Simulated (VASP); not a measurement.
# In14GeP16 (a cell with a defect) in VASP: single point with PBE

Aim: the single point of In14GeP16 (a cell with a defect) with PBE.

Program: VASP 6.6.1. These are calculated values, not measurements. Logs are shortened: lines on timing, memory, paths and dates and some standing lists are left out, and cuts for length are marked.

## Step 1: The cell of the first run

The cell holds a defect, 31 atoms: a = 10.233 Å, b = 10.233 Å, c = 10.233 Å, α = 109.47°, β = 109.47°, γ = 109.47°.

## Step 2: Single point, PBE

File INCAR:

```
PREC     = Accurate       # precision mode
ENCUT    = 410            # plane-wave cutoff, eV
EDIFF    = 1E-6           # SCF threshold, eV
ISMEAR   = -1             # smearing method
SIGMA    = 0.01           # smearing width, eV
LREAL    = Auto         
LASPH    = T              # aspherical terms in the spheres
NELM     = 120            # most SCF steps
ALGO     = Normal         # electronic algorithm
ISIF     = 2              # what is computed and relaxed
LWAVE    = F              # write WAVECAR
LCHARG   = F              # write CHGCAR
GGA      = PE             # functional
NBANDS   = 159            # bands
NELECT   = 278.0        
GGA_COMPAT= F
```

File KPOINTS:

```
Automatic mesh
0
Gamma
  2 2 2
  0.5 0.5 0.5
```

File POSCAR:

```
In14GeP16
1.0
   -5.9082634700      5.9082634700     -5.9082634700
    5.9082634700      5.9082634700      5.9082634700
    5.9082634700     -5.9082634700     -5.9082634700
Ge In P
1 14 16
Direct
    0.2561372100      0.2560882200      0.4957986200
    0.0026676100      0.2349075900      0.7445894500
    0.0036666300      0.5001237400      0.4953181700
   -0.0020370900      0.7523222100      0.2306363500
    0.2349641700      0.0026141600      0.7445983100
    0.2491598800      0.4887483500      0.2531124500
    0.2347349400      0.7456613100     -0.0042905900
    0.5001655100      0.0036018700      0.4953160500
    0.4888130700      0.2491166200      0.2531166000
    0.4951287900      0.4950763000     -0.0048895600
    0.5060637100      0.7605192800      0.7557527400
    0.7523506900     -0.0021035100      0.2306242800
    0.7457131300      0.2346777200     -0.0042957900
    0.7605627600      0.5059916700      0.7557567100
    0.7604314500      0.7603698600      0.5055158400
   -0.0031811300     -0.0032359300      0.7720849200
    0.0172437900      0.2487992800      0.4958939100
   -0.0018956000      0.5013825300      0.2435081800
   -0.0040868300      0.7758495900     -0.0085948600
    0.2488539300      0.0172013000      0.4959078000
    0.2279068500      0.2278470000      0.2497693000
    0.2461756800      0.4955709700     -0.0006671400
    0.2489953600      0.7529099800      0.7470671200
    0.5014248700     -0.0019504500      0.2435110000
    0.4956299300      0.2461241500     -0.0006674100
    0.4887267100      0.4886779100      0.7358898000
    0.4982819700      0.7505668800      0.4966809300
    0.7759079400     -0.0041328000     -0.0085854800
    0.7529577800      0.2489277900      0.7470602300
    0.7506286100      0.4982245700      0.4966922300
    0.7484129400      0.7483592500      0.2437820500
```

Potentials or basis: VASP PAW PBE potentials, release 64 (Ge_d, In_d, P).

On the command line:

```console
$ cat potpaw_PBE.64/Ge_d/POTCAR potpaw_PBE.64/In_d/POTCAR potpaw_PBE.64/P/POTCAR > POTCAR
$ mpirun -np 1 vasp_std > vasp.out
```

OUTCAR:

```text
PREC = Accurate
   ENCUT = 410
   EDIFF = 1E-6
   ISMEAR = -1
   LREAL = Auto
   LASPH = T
   NELM = 120
   ISIF = 2
   GGA = PE
   NELECT = 278.0

 ion  position               nearest neighbor table
   1  0.256  0.256  0.496-  21 2.34  26 2.41  17 2.42  20 2.42
   2  0.003  0.235  0.745-  16 2.53  22 2.59  29 2.61  17 2.65   5 3.88  15 3.97
   3  0.004  0.500  0.495-  23 2.56  18 2.56  30 2.59  17 2.62
   4  0.998  0.752  0.231-  19 2.53  31 2.59  18 2.62  20 2.67   7 3.94  14 3.97
   5  0.235  0.003  0.745-  16 2.53  25 2.59  23 2.61  20 2.65   2 3.88  15 3.97
   6  0.249  0.489  0.253-  27 2.58  18 2.59  21 2.59  22 2.61   9 4.00
   7  0.235  0.746  0.996-  19 2.55  22 2.61  23 2.62  24 2.62   4 3.94  14 3.96
   8  0.500  0.004  0.495-  29 2.56  24 2.56  27 2.59  20 2.62
   9  0.489  0.249  0.253-  30 2.58  24 2.59  21 2.59  25 2.61   6 4.00
  10  0.495  0.495  0.995-  22 2.56  25 2.56  31 2.58  26 2.61
  11  0.506  0.761  0.756-  28 2.55  23 2.58  27 2.59  26 2.66  13 3.96  12 3.97
  12  0.752  0.998  0.231-  28 2.53  31 2.59  24 2.62  17 2.67  13 3.94  11 3.97
  13  0.746  0.235  0.996-  28 2.55  25 2.61  29 2.62  18 2.62  12 3.94  11 3.96
  14  0.761  0.506  0.756-  19 2.55  29 2.58  30 2.59  26 2.66   7 3.96   4 3.97
  15  0.760  0.760  0.506-  16 2.54  31 2.60  30 2.62  27 2.62   5 3.97   2 3.97
  16  0.997  0.997  0.772-   5 2.53   2 2.53  15 2.54
  17  0.017  0.249  0.496-   1 2.42   3 2.62   2 2.65  12 2.67
  18  0.998  0.501  0.244-   3 2.56   6 2.59   4 2.62  13 2.62
  19  0.996  0.776  0.991-   4 2.53  14 2.55   7 2.55
  20  0.249  0.017  0.496-   1 2.42   8 2.62   5 2.65   4 2.67
  21  0.228  0.228  0.250-   1 2.34   9 2.59   6 2.59
  22  0.246  0.496  0.999-  10 2.56   2 2.59   6 2.61   7 2.61
  23  0.249  0.753  0.747-   3 2.56  11 2.58   5 2.61   7 2.62
  24  0.501  0.998  0.244-   8 2.56   9 2.59  12 2.62   7 2.62
  25  0.496  0.246  0.999-  10 2.56   5 2.59   9 2.61  13 2.61
  26  0.489  0.489  0.736-   1 2.41  10 2.61  11 2.66  14 2.66
  27  0.498  0.751  0.497-   6 2.58   8 2.59  11 2.59  15 2.62
  28  0.776  0.996  0.991-  12 2.53  11 2.55  13 2.55
  29  0.753  0.249  0.747-   8 2.56  14 2.58   2 2.61  13 2.62
  30  0.751  0.498  0.497-   9 2.58   3 2.59  14 2.59  15 2.62
  31  0.748  0.748  0.244-  10 2.58  12 2.59   4 2.59  15 2.60

  LATTYP: Found a body centered cubic cell.
 ALAT       =    11.8165269400

  Lattice vectors:

 A1 = (  -5.9082634700,   5.9082634700,  -5.9082634700)
 A2 = (   5.9082634700,   5.9082634700,   5.9082634700)
 A3 = (   5.9082634700,  -5.9082634700,  -5.9082634700)

Analysis of symmetry for initial positions (statically):
=====================================================================
 Subroutine PRICEL returns:
 Original cell was already a primitive cell.

 Routine SETGRP: Setting up the symmetry group for a
 body centered cubic supercell.

 Subroutine GETGRP returns: Found  1 space group operations
 (whereof  1 operations were pure point group operations)
 out of a pool of 48 trial point group operations.

The static configuration has the point symmetry C_1 .

Analysis of symmetry for dynamics (positions and initial velocities):
=====================================================================
 Subroutine PRICEL returns:
 Original cell was already a primitive cell.

 Routine SETGRP: Setting up the symmetry group for a
 body centered cubic supercell.

 Subroutine GETGRP returns: Found  1 space group operations
 (whereof  1 operations were pure point group operations)
 out of a pool of 48 trial point group operations.

The dynamic configuration has the point symmetry C_1 .

 Subroutine INISYM returns: Found  1 space group operations
 (whereof  1 operations are pure point group operations),
 and found     1 'primitive' translations

----------------------------------------------------------------------------------------

                                     Primitive cell

  volume of cell :     824.9727

  direct lattice vectors                    reciprocal lattice vectors
    -5.908263470  5.908263470 -5.908263470     0.000000000  0.084627235 -0.084627235
     5.908263470  5.908263470  5.908263470     0.084627235  0.084627235  0.000000000
     5.908263470 -5.908263470 -5.908263470     0.084627235  0.000000000 -0.084627235

  length of vectors
    10.233412515 10.233412515 10.233412515     0.119680983  0.119680983  0.119680983

  position of ions in fractional coordinates (direct lattice)
     0.256137210  0.256088220  0.495798620
     0.002667610  0.234907590  0.744589450
     0.003666630  0.500123740  0.495318170
     0.997962910  0.752322210  0.230636350
     0.234964170  0.002614160  0.744598310
     0.249159880  0.488748350  0.253112450
[... 23 lines left out ...]
     0.750628610  0.498224570  0.496692230
     0.748412940  0.748359250  0.243782050

  ion indices of the primitive-cell ions
   primitive index   ion index
                 1           1
                 2           2
                 3           3
                 4           4
                 5           5
                 6           6
[... 23 lines left out ...]
                30          30
                31          31

----------------------------------------------------------------------------------------

 KPOINTS: Automatic mesh

Automatic generation of k-mesh.
 Grid dimensions read from file:
 generate k-points for:    2    2    2

 Generating k-lattice:

  Cartesian coordinates                     Fractional coordinates (reciprocal lattice)
     0.000000000  0.042313617 -0.042313617     0.500000000  0.000000000  0.000000000
     0.042313617  0.042313617  0.000000000     0.000000000  0.500000000  0.000000000
     0.042313617  0.000000000 -0.042313617     0.000000000  0.000000000  0.500000000

  Length of vectors
     0.059840492  0.059840492  0.059840492

  Shift w.r.t. Gamma in fractional coordinates (k-lattice)
     0.500000000  0.500000000  0.500000000

 Subroutine IBZKPT returns following result:
 ===========================================

 Found      4 irreducible k-points:

 Following reciprocal coordinates:
            Coordinates               Weight
  0.250000  0.250000  0.250000      2.000000
 -0.250000  0.250000  0.250000      2.000000
  0.250000 -0.250000  0.250000      2.000000
  0.250000  0.250000 -0.250000      2.000000
   k-points           NKPTS =      4   k-points in BZ     NKDIM =      4   number of bands    NBANDS=    159
   number of dos      NEDOS =    301   number of ions     NIONS =     31
   total plane-waves  NPLWV = 343000
   dimension x,y,z NGX =    70 NGY =   70 NGZ =   70
   dimension x,y,z NGXF=   140 NGYF=  140 NGZF=  140
   ions per type =               1  14  16
   NGX,Y,Z   is equivalent  to a cutoff of  11.37, 11.37, 11.37 a.u.
   NGXF,Y,Z  is equivalent  to a cutoff of  22.74, 22.74, 22.74 a.u.
 SYSTEM =  unknown system
   PREC   = accura    normal or accurate (medium, high low for compatibility)
   ISTART =      0    job   : 0-new  1-cont  2-samecut
   ICHARG =      2    charge: 1-file 2-atom 10-const
   ISPIN  =      1    spin polarized calculation?
   LNONCOLLINEAR =      F non collinear calculations
   LSORBIT =      F    spin-orbit coupling
   LASPH  =      T    aspherical Exc in radial PAW
   ENCUT  =  410.0 eV  30.13 Ry    5.49 a.u.  16.90 16.90 16.90*2*pi/ulx,y,z
   NELM   =    120;   NELMIN=  2; NELMDL= -5     # of ELM steps
   EDIFF  = 0.1E-05   stopping-criterion for ELM
   LREAL  =      T    real-space projection
   EDIFFG = 0.1E-04   stopping-criterion for IOM
   NSW    =      0    number of steps for IOM
   IBRION =     -1    ionic relax: 0-MD 1-quasi-New 2-CG
   NFREE  =      0    steps in history (QN), initial steepest desc. (CG)
   ISIF   =      2    stress and relaxation
   ISYM   =      2    0-nonsym 1-usesym 2-fastsym
   POTIM  = 0.5000    time-step for ionic-motion
   TEBEG  =    0.0;   TEEND  =   0.0 temperature during run
   PSTRESS=    0.0 pullay stress
   NELECT =     278.0000    total number of electrons
   NUPDOWN=      -1.0000    fix difference up-down
   EMIN   =  10.00;   EMAX   =-10.00  energy-range for DOS
   EFERMI =   0.00;   METHOD = LEGACY
   ISMEAR =    -1;   SIGMA  =   0.01  broadening in eV -4-tet -1-fermi 0-gaus
   EFERMI_NEDOS =   21; number of points for ismear=-14 and -15
   IALGO  =     38    algorithm
   IMIX   =      4    mixing-type and parameters
     AMIX     =   0.40;   BMIX     =  1.00
     AMIX_MAG =   1.60;   BMIX_MAG =  1.00
  volume/ion in A,a.u.               =      26.61       179.59
  Fermi-wavevector in a.u.,A,eV,Ry     =   1.139226  2.152825 17.658131  1.297836
  Thomas-Fermi vector in A             =   2.275930
   LORBIT       =      0    0 simple, 1 ext, 2 COOP (PROOUT), +10 PAW based schemes
   GGA     = PE    functional components
   LHFCALC =     F    Hartree Fock is set to
   AEXX    =    0.0000 exact exchange contribution
   IVDW    =     0    specifies the selected vdW correction
   LEPSILON=     F    determine dielectric tensor
   LRPA    =     F    only Hartree local field effects (RPA)
 non-spin polarized calculation
  energy-cutoff  :      410.00
  volume of cell :      824.97
 maximum number of plane-waves:     15568
 NGX is ok and might be reduce to    70
   NGX = 33   NGY = 33   NGZ = 33

 number of electron     277.9999993 magnetization

 Free energy of the ion-electron system (eV)
  ---------------------------------------------------
  ext. energy  EPLUGINS =         0.00000000
  ---------------------------------------------------
  free energy    TOTEN  =      -121.12695387 eV

  energy without entropy =     -121.12695387  energy(sigma->0) =     -121.12695387

 E-fermi :   4.6891     XC(G=0):  -9.0748

 val. band max:        4.4640544708   @ k =   0.2500   0.2500   0.2500
 cond. band min:       5.6930971551   @ k =   0.2500   0.2500   0.2500
 fundamental gap:      1.2290426843
 Fermi energy:         4.6891249307

 k-point     1 :       0.2500    0.2500    0.2500
  band No.  band energies     occupation
      1     -20.3585      2.00000
      2     -20.3582      2.00000
      3     -20.3331      2.00000
      4     -20.3222      2.00000
      5     -20.3152      2.00000
      6      -9.8624      2.00000
[... 605 lines left out ...]
    150       7.2613      0.00000
    151       7.3788      0.00000
 [bands above 151 left out]

------------------------ aborting loop because EDIFF is reached ----------------------------------------

  FORCE on cell =-STRESS in cart. coord.  units (eV):
  Direction    XX          YY          ZZ          XY          YZ          ZX
  --------------------------------------------------------------------------------------
  -------------------------------------------------------------------------------------
  Total       15.5734415     14.3199834     15.5722596     -0.0381672      0.0384785     -1.0492504
  in kB       30.2451418     27.8108040     30.2428465     -0.0741245      0.0747290     -2.0377466
  external PRESSURE =      29.4329307 kB  Pullay stress =       0.0000000 kB

 VOLUME and BASIS-vectors are now :
 -----------------------------------------------------------------------------
  energy-cutoff  :      410.00
  volume of cell :      824.97
      direct lattice vectors                 reciprocal lattice vectors
    -5.908263470  5.908263470 -5.908263470     0.000000000  0.084627235 -0.084627235
     5.908263470  5.908263470  5.908263470     0.084627235  0.084627235  0.000000000
     5.908263470 -5.908263470 -5.908263470     0.084627235  0.000000000 -0.084627235

 POSITION                                       TOTAL-FORCE (eV/Angst)
 -----------------------------------------------------------------------------------
      2.92902      0.09705     -2.92960         0.016462     -0.002853     -0.016457
      5.77137     -2.99557     -3.02710        -0.015280      0.013919      0.017100
      5.85967      0.05006      0.00673        -0.008663     -0.010637     -0.000105
     -0.08865      8.97849     -2.81397        -0.014858      0.010102     -0.010423
      3.02650     -2.99561     -5.77207        -0.017031      0.013834      0.015141
      2.91101      2.86430     -0.07990        -0.003273     -0.013900     -0.012969
[... 23 lines left out ...]
      1.44332      4.44397     -4.42586         0.005503      0.002606      0.022486
      1.44001      7.40300     -1.44065         0.022630      0.003428     -0.022806
 -----------------------------------------------------------------------------------
    total drift:                               -0.002997     -0.003912      0.001301

  FREE ENERGIE OF THE ION-ELECTRON SYSTEM (eV)
  ---------------------------------------------------
  free  energy   TOTEN  =      -121.1269538710 eV

  energy  without entropy=     -121.1269538710  energy(sigma->0) =     -121.12695387
```

Run time: 21 min. Hardware: 1 thread of Intel Xeon 8259CL, shared host; peak memory 0.82 GiB.

Results:

* Free energy: -121.1270 eV
* Largest force: 0.127 eV/Å

Forces on the atoms (eV/Å):
```
Ge   0.016 -0.003 -0.016
In  -0.015  0.014  0.017
In  -0.009 -0.011  0.000
In  -0.015  0.010 -0.010
In  -0.017  0.014  0.015
In  -0.003 -0.014 -0.013
In   0.000 -0.013 -0.002
In   0.000 -0.011  0.008
In   0.013 -0.014  0.003
In  -0.005 -0.002  0.005
In   0.004 -0.003 -0.010
In   0.011  0.010  0.015
In   0.002 -0.012  0.000
In   0.010 -0.003 -0.004
In  -0.008 -0.008  0.009
P    0.051 -0.040 -0.051
P    0.037 -0.055  0.029
P    0.003  0.013  0.022
P    0.055  0.038  0.043
P   -0.029 -0.055 -0.037
P   -0.089  0.022  0.089
P    0.012  0.009  0.013
P    0.013  0.008 -0.019
P   -0.022  0.013 -0.003
P   -0.013  0.009 -0.012
P    0.014  0.029 -0.015
P   -0.022  0.002 -0.005
P   -0.043  0.038 -0.055
P    0.019  0.008 -0.013
P    0.006  0.003  0.022
P    0.023  0.003 -0.023
```

Caveat: the cell carries a net charge on a neutralising background, which shifts energy and pressure; the cell is charged against a uniform background, so pressure and absolute levels hang on convention; spin-orbit coupling is left out, which moves the levels of the heavy elements.
